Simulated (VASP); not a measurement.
# In2O3 (Ia-3) in VASP: single point with LDA

Aim: the single point of In2O3 with LDA.

All numbers are computed with VASP 6.6.1; they aren't measurements. Logs are shortened: lines on timing, memory, paths and dates and some standing lists are left out, and cuts for length are marked.

## (1) The cell of the first run

The structure is cubic, space group Ia-3 (No. 206). Conventional cell: a = 10.117 Å, b = 10.117 Å, c = 10.117 Å, α = 90.00°, β = 90.00°, γ = 90.00°. In (site symmetry -3) has 6 O at 2.16 Å within 2.9 Å. Within 2.8 Å of In (site symmetry 2) lie 6 O at 2.13 to 2.25 Å. Within 3.0 Å of O (site symmetry 1) lie 4 In at 2.13 to 2.25 Å and 5 O at 2.80 to 2.91 Å.

## (2) Single point, LDA

The input, INCAR:

```
SYSTEM = In2O3
  PREC = Accurate
  ENCUT = 520
  EDIFF = 1E-7
  ISMEAR = 0
  SIGMA = 0.03
  LREAL = Auto
  LASPH = .True.
  NELM = 100
  ALGO = Normal
  ISIF = 2
  LWAVE = .False.
  LCHARG = .False.
  NBANDS = 202
  LUSENCCL = .False.
```

The input, KPOINTS:

```
Automatic mesh
0
Gamma
  4 4 4
  0 0 0
```

The input, POSCAR:

```
In2O3
1.0
   -5.0585000000      5.0585000000      5.0585000000
    5.0585000000     -5.0585000000      5.0585000000
    5.0585000000      5.0585000000     -5.0585000000
In O
16 24
Direct
    0.5000000000      0.5000000000      0.5000000000
    0.5000000000      0.0000000000      0.0000000000
    0.0000000000      0.5000000000      0.0000000000
    0.0000000000      0.0000000000      0.5000000000
    0.2500000000      0.7163000000      0.4663000000
    0.7500000000      0.7837000000      0.0337000000
    0.4663000000      0.2500000000      0.7163000000
    0.0337000000      0.7500000000      0.7837000000
    0.7163000000      0.4663000000      0.2500000000
    0.7837000000      0.0337000000      0.7500000000
    0.7500000000      0.2837000000      0.5337000000
    0.2500000000      0.2163000000      0.9663000000
    0.5337000000      0.7500000000      0.2837000000
    0.9663000000      0.2500000000      0.2163000000
    0.2837000000      0.5337000000      0.7500000000
    0.2163000000      0.9663000000      0.2500000000
    0.5354000000      0.7708000000      0.5470000000
    0.7238000000      0.9884000000      0.9530000000
    0.9646000000      0.5116000000      0.2354000000
    0.7762000000      0.7292000000      0.2646000000
    0.5470000000      0.5354000000      0.7708000000
    0.9530000000      0.7238000000      0.9884000000
    0.2354000000      0.9646000000      0.5116000000
    0.2646000000      0.7762000000      0.7292000000
    0.7708000000      0.5470000000      0.5354000000
    0.9884000000      0.9530000000      0.7238000000
    0.5116000000      0.2354000000      0.9646000000
    0.7292000000      0.2646000000      0.7762000000
    0.4646000000      0.2292000000      0.4530000000
    0.2762000000      0.0116000000      0.0470000000
    0.0354000000      0.4884000000      0.7646000000
    0.2238000000      0.2708000000      0.7354000000
    0.4530000000      0.4646000000      0.2292000000
    0.0470000000      0.2762000000      0.0116000000
    0.7646000000      0.0354000000      0.4884000000
    0.7354000000      0.2238000000      0.2708000000
    0.2292000000      0.4530000000      0.4646000000
    0.0116000000      0.0470000000      0.2762000000
    0.4884000000      0.7646000000      0.0354000000
    0.2708000000      0.7354000000      0.2238000000
```

Potentials or basis: VASP PAW LDA potentials, release 64 (In_d, O).

Started as:

```bash
> cat potpaw_LDA.64/In_d/POTCAR potpaw_LDA.64/O/POTCAR > POTCAR
> mpirun -np 1 vasp_std > vasp.out
```

OUTCAR:

```text
SYSTEM = In2O3
   PREC = Accurate
   ENCUT = 520
   EDIFF = 1E-7
   ISMEAR = 0
   LREAL = Auto
   LASPH = .True.
   NELM = 100
   ISIF = 2

 ion  position               nearest neighbor table
   1  0.500  0.500  0.500-  17 2.16  21 2.16  25 2.16  29 2.16  33 2.16  37 2.16   5 3.34   7 3.34
                             9 3.34  11 3.34  13 3.34  15 3.34   8 3.83  10 3.83   6 3.83  12 3.83
   2  0.500  0.000  0.000-  18 2.16  30 2.16  27 2.16  39 2.16  36 2.16  24 2.16   6 3.34   8 3.34
                             9 3.34  12 3.34  14 3.34  15 3.34  13 3.83   7 3.83  10 3.83  16 3.83
   3  0.000  0.500  0.000-  22 2.16  34 2.16  31 2.16  19 2.16  28 2.16  40 2.16   5 3.34   8 3.34
                            10 3.34  11 3.34  14 3.34  16 3.34  12 3.83   9 3.83  15 3.83   6 3.83
   4  0.000  0.000  0.500-  26 2.16  38 2.16  20 2.16  32 2.16  35 2.16  23 2.16   6 3.34   7 3.34
                            10 3.34  12 3.34  13 3.34  16 3.34   5 3.83   8 3.83  14 3.83  15 3.83
   5  0.250  0.716  0.466-  23 2.13  24 2.13  19 2.19  17 2.19  37 2.25  40 2.25   1 3.34   3 3.34
                            15 3.36  14 3.36  13 3.36  16 3.36   2 3.83   4 3.83   7 3.84   8 3.84
   6  0.750  0.784  0.034-  21 2.13  22 2.13  18 2.19  20 2.19  38 2.25  39 2.25   2 3.34   4 3.34
                            16 3.36  14 3.36  15 3.36  13 3.36   3 3.83   1 3.83   7 3.84   8 3.84
   7  0.466  0.250  0.716-  27 2.13  28 2.13  23 2.19  21 2.19  29 2.25  32 2.25   1 3.34   4 3.34
                            15 3.36  16 3.36  11 3.36  12 3.36   2 3.83   3 3.83   6 3.84   9 3.84
   8  0.034  0.750  0.784-  25 2.13  26 2.13  22 2.19  24 2.19  30 2.25  31 2.25   2 3.34   3 3.34
                            15 3.36  16 3.36  11 3.36  12 3.36   4 3.83   1 3.83   9 3.84  10 3.84
   9  0.716  0.466  0.250-  19 2.13  20 2.13  27 2.19  25 2.19  33 2.25  36 2.25   1 3.34   2 3.34
[... 37 lines left out ...]
  39  0.488  0.765  0.035-  13 2.13   2 2.16  15 2.19   6 2.25
  40  0.271  0.735  0.224-  13 2.13   3 2.16  16 2.19   5 2.25

  LATTYP: Found a body centered cubic cell.
 ALAT       =    10.1170000000

  Lattice vectors:

 A1 = (  -5.0585000000,   5.0585000000,   5.0585000000)
 A2 = (   5.0585000000,  -5.0585000000,   5.0585000000)
 A3 = (   5.0585000000,   5.0585000000,  -5.0585000000)

Analysis of symmetry for initial positions (statically):
=====================================================================
 Subroutine PRICEL returns:
 Original cell was already a primitive cell.

 Routine SETGRP: Setting up the symmetry group for a
 body centered cubic supercell.

 Subroutine GETGRP returns: Found 24 space group operations
 (whereof  6 operations were pure point group operations)
 out of a pool of 48 trial point group operations.

The static configuration has the point symmetry S_6 .
 The point group associated with its full space group is T_h .

Analysis of symmetry for dynamics (positions and initial velocities):
=====================================================================
 Subroutine PRICEL returns:
 Original cell was already a primitive cell.

 Routine SETGRP: Setting up the symmetry group for a
 body centered cubic supercell.

 Subroutine GETGRP returns: Found 24 space group operations
 (whereof  6 operations were pure point group operations)
 out of a pool of 48 trial point group operations.

The dynamic configuration has the point symmetry S_6 .
 The point group associated with its full space group is T_h .

 Subroutine INISYM returns: Found 24 space group operations
 (whereof  6 operations are pure point group operations),
 and found     1 'primitive' translations

----------------------------------------------------------------------------------------

                                     Primitive cell

  volume of cell :     517.7561

  direct lattice vectors                    reciprocal lattice vectors
    -5.058500000  5.058500000  5.058500000     0.000000000  0.098843531  0.098843531
     5.058500000 -5.058500000  5.058500000     0.098843531  0.000000000  0.098843531
     5.058500000  5.058500000 -5.058500000     0.098843531  0.098843531  0.000000000

  length of vectors
     8.761579010  8.761579010  8.761579010     0.139785862  0.139785862  0.139785862

  position of ions in fractional coordinates (direct lattice)
     0.500000000  0.500000000  0.500000000
     0.500000000  0.000000000  0.000000000
     0.000000000  0.500000000  0.000000000
     0.000000000  0.000000000  0.500000000
     0.250000000  0.716300000  0.466300000
     0.750000000  0.783700000  0.033700000
[... 32 lines left out ...]
     0.488400000  0.764600000  0.035400000
     0.270800000  0.735400000  0.223800000

  ion indices of the primitive-cell ions
   primitive index   ion index
                 1           1
                 2           2
                 3           3
                 4           4
                 5           5
                 6           6
[... 32 lines left out ...]
                39          39
                40          40

----------------------------------------------------------------------------------------

 KPOINTS: Automatic mesh

Automatic generation of k-mesh.
 Grid dimensions read from file:
 generate k-points for:    4    4    4

 Generating k-lattice:

  Cartesian coordinates                     Fractional coordinates (reciprocal lattice)
     0.000000000  0.024710883  0.024710883     0.250000000  0.000000000  0.000000000
     0.024710883  0.000000000  0.024710883     0.000000000  0.250000000  0.000000000
     0.024710883  0.024710883  0.000000000     0.000000000  0.000000000  0.250000000

  Length of vectors
     0.034946465  0.034946465  0.034946465

  Shift w.r.t. Gamma in fractional coordinates (k-lattice)
     0.000000000  0.000000000  0.000000000

 Subroutine IBZKPT returns following result:
 ===========================================

 Found      8 irreducible k-points:

 Following reciprocal coordinates:
            Coordinates               Weight
  0.000000  0.000000  0.000000      1.000000
  0.250000  0.000000  0.000000     12.000000
  0.500000  0.000000  0.000000      6.000000
  0.250000  0.250000  0.000000     24.000000
  0.250000  0.250000  0.250000      2.000000
 -0.250000  0.250000  0.250000      6.000000
  0.500000  0.500000  0.250000     12.000000
  0.500000  0.500000  0.500000      1.000000
   k-points           NKPTS =      8   k-points in BZ     NKDIM =      8   number of bands    NBANDS=    202
   number of dos      NEDOS =    301   number of ions     NIONS =     40
   total plane-waves  NPLWV = 343000
   dimension x,y,z NGX =    70 NGY =   70 NGZ =   70
   dimension x,y,z NGXF=   140 NGYF=  140 NGZF=  140
   ions per type =              16  24
   NGX,Y,Z   is equivalent  to a cutoff of  13.28, 13.28, 13.28 a.u.
   NGXF,Y,Z  is equivalent  to a cutoff of  26.56, 26.56, 26.56 a.u.
 SYSTEM =  In2O3
   PREC   = accura    normal or accurate (medium, high low for compatibility)
   ISTART =      0    job   : 0-new  1-cont  2-samecut
   ICHARG =      2    charge: 1-file 2-atom 10-const
   ISPIN  =      1    spin polarized calculation?
   LNONCOLLINEAR =      F non collinear calculations
   LSORBIT =      F    spin-orbit coupling
   LASPH  =      T    aspherical Exc in radial PAW
   ENCUT  =  520.0 eV  38.22 Ry    6.18 a.u.  16.29 16.29 16.29*2*pi/ulx,y,z
   NELM   =    100;   NELMIN=  2; NELMDL= -5     # of ELM steps
   EDIFF  = 0.1E-06   stopping-criterion for ELM
   LREAL  =      T    real-space projection
   EDIFFG = 0.1E-05   stopping-criterion for IOM
   NSW    =      0    number of steps for IOM
   IBRION =     -1    ionic relax: 0-MD 1-quasi-New 2-CG
   NFREE  =      0    steps in history (QN), initial steepest desc. (CG)
   ISIF   =      2    stress and relaxation
   ISYM   =      2    0-nonsym 1-usesym 2-fastsym
   POTIM  = 0.5000    time-step for ionic-motion
   TEBEG  =    0.0;   TEEND  =   0.0 temperature during run
   PSTRESS=    0.0 pullay stress
   NELECT =     352.0000    total number of electrons
   NUPDOWN=      -1.0000    fix difference up-down
   EMIN   =  10.00;   EMAX   =-10.00  energy-range for DOS
   EFERMI =   0.00;   METHOD = LEGACY
   ISMEAR =     0;   SIGMA  =   0.03  broadening in eV -4-tet -1-fermi 0-gaus
   EFERMI_NEDOS =   21; number of points for ismear=-14 and -15
   IALGO  =     38    algorithm
   IMIX   =      4    mixing-type and parameters
     AMIX     =   0.40;   BMIX     =  1.00
     AMIX_MAG =   1.60;   BMIX_MAG =  1.00
  volume/ion in A,a.u.               =      12.94        87.35
  Fermi-wavevector in a.u.,A,eV,Ry     =   1.439508  2.720275 28.193750  2.072182
  Thomas-Fermi vector in A             =   2.558355
   LORBIT       =      0    0 simple, 1 ext, 2 COOP (PROOUT), +10 PAW based schemes
   GGA     = CA    functional components
   LHFCALC =     F    Hartree Fock is set to
   AEXX    =    0.0000 exact exchange contribution
   IVDW    =     0    specifies the selected vdW correction
   LEPSILON=     F    determine dielectric tensor
   LRPA    =     F    only Hartree local field effects (RPA)
 non-spin polarized calculation
 Gauss-broadening in eV      SIGMA  =   0.03
  energy-cutoff  :      520.00
  volume of cell :      517.76
 maximum number of plane-waves:     13990
 NGX is ok and might be reduce to    70

 number of electron     352.0000043 magnetization

 Free energy of the ion-electron system (eV)
  ---------------------------------------------------
  ext. energy  EPLUGINS =         0.00000000
  ---------------------------------------------------
  free energy    TOTEN  =      -255.45292161 eV

  energy without entropy =     -255.45292161  energy(sigma->0) =     -255.45292161

 E-fermi :   5.3699     XC(G=0): -11.5618

 val. band max:        5.2003710677   @ k =   0.0000   0.0000   0.0000
 cond. band min:       6.2922594064   @ k =   0.0000   0.0000   0.0000
 fundamental gap:      1.0918883387
 Fermi energy:         5.3699402607

 k-point     1 :       0.0000    0.0000    0.0000
  band No.  band energies     occupation
      1     -12.3715      2.00000
      2     -11.7128      2.00000
      3     -11.7128      2.00000
      4     -11.6631      2.00000
      5     -11.6631      2.00000
      6     -11.6631      2.00000
[... 1517 lines left out ...]
    187      11.4475      0.00000
    188      11.6928      0.00000
 [bands above 188 left out]

------------------------ aborting loop because EDIFF is reached ----------------------------------------

  FORCE on cell =-STRESS in cart. coord.  units (eV):
  Direction    XX          YY          ZZ          XY          YZ          ZX
  --------------------------------------------------------------------------------------
  -------------------------------------------------------------------------------------
  Total       -8.3889668     -8.3889668     -8.3889668     -0.0000000     -0.0000000     -0.0000000
  in kB      -25.9593493    -25.9593493    -25.9593493     -0.0000000     -0.0000000     -0.0000000
  external PRESSURE =     -25.9593493 kB  Pullay stress =       0.0000000 kB

 VOLUME and BASIS-vectors are now :
 -----------------------------------------------------------------------------
  energy-cutoff  :      520.00
  volume of cell :      517.76
      direct lattice vectors                 reciprocal lattice vectors
    -5.058500000  5.058500000  5.058500000     0.000000000  0.098843531  0.098843531
     5.058500000 -5.058500000  5.058500000     0.098843531  0.000000000  0.098843531
     5.058500000  5.058500000 -5.058500000     0.098843531  0.098843531  0.000000000

 POSITION                                       TOTAL-FORCE (eV/Angst)
 -----------------------------------------------------------------------------------
      2.52925      2.52925      2.52925         0.000000      0.000000     -0.000000
     -2.52925      2.52925      2.52925         0.000000      0.000000     -0.000000
      2.52925     -2.52925      2.52925         0.000000      0.000000     -0.000000
      2.52925      2.52925     -2.52925         0.000000      0.000000     -0.000000
      4.71756      0.00000      2.52925         0.005453      0.000000     -0.000000
      0.34094      0.00000      7.58775        -0.005453      0.000000     -0.000000
[... 32 lines left out ...]
      1.57623     -1.21809      6.15923        -0.254462      0.265813      0.013786
      3.48227     -1.21809      3.95777         0.254462      0.265813     -0.013786
 -----------------------------------------------------------------------------------
    total drift:                                0.000000      0.000000      0.000000

  FREE ENERGIE OF THE ION-ELECTRON SYSTEM (eV)
  ---------------------------------------------------
  free  energy   TOTEN  =      -255.4529216119 eV

  energy  without entropy=     -255.4529216119  energy(sigma->0) =     -255.45292161
```

Run time: 4.6 min. Hardware: 1 × NVIDIA H100 80GB with 1 thread of AMD EPYC 7R13 (Zen 3), shared host; peak memory 1.8 GiB.

What came out:

* Free energy: -255.4529 eV
* Pressure: -2.6 GPa
* Largest force: 0.368 eV/Å
* Band gap on the k mesh: 1.09 eV

Forces in eV/Å, atoms in the order of the input:
```
In   0.000  0.000  0.000
In   0.000  0.000  0.000
In   0.000  0.000  0.000
In   0.000  0.000  0.000
In   0.005  0.000  0.000
In  -0.005  0.000  0.000
In   0.000  0.005  0.000
In   0.000 -0.005  0.000
In   0.000  0.000  0.005
In   0.000  0.000 -0.005
In  -0.005  0.000  0.000
In   0.005  0.000  0.000
In   0.000 -0.005  0.000
In   0.000  0.005  0.000
In   0.000  0.000 -0.005
In   0.000  0.000  0.005
O   -0.014 -0.254  0.266
O    0.014  0.254  0.266
O   -0.014  0.254 -0.266
O    0.014 -0.254 -0.266
O    0.266 -0.014 -0.254
O    0.266  0.014  0.254
O   -0.266 -0.014  0.254
O   -0.266  0.014 -0.254
O   -0.254  0.266 -0.014
O    0.254  0.266  0.014
O    0.254 -0.266 -0.014
O   -0.254 -0.266  0.014
O    0.014  0.254 -0.266
O   -0.014 -0.254 -0.266
O    0.014 -0.254  0.266
O   -0.014  0.254  0.266
O   -0.266  0.014  0.254
O   -0.266 -0.014 -0.254
O    0.266  0.014 -0.254
O    0.266 -0.014  0.254
O    0.254 -0.266  0.014
O   -0.254 -0.266 -0.014
O   -0.254  0.266  0.014
O    0.254  0.266 -0.014
```

Levels at points of the mesh, in eV from the valence-band top:
| k point | band 174 | band 175 | band 176 | band 177 | band 178 | band 179 |
| --- | --- | --- | --- | --- | --- | --- |
| (0.00, 0.00, 0.00) | 0.00 | 0.00 | 0.00 | 1.09 | 5.32 | 5.35 |
| (0.50, 0.00, 0.00) | -0.16 | -0.04 | -0.04 | 3.17 | 3.17 | 4.85 |
| (0.50, 0.50, 0.50) | -0.24 | -0.24 | -0.17 | 4.03 | 4.03 | 4.03 |

Caveat: spin-orbit coupling is left out, which moves the levels of the heavy elements. LDA gaps usually lie below the measured ones, often by a third to a half.
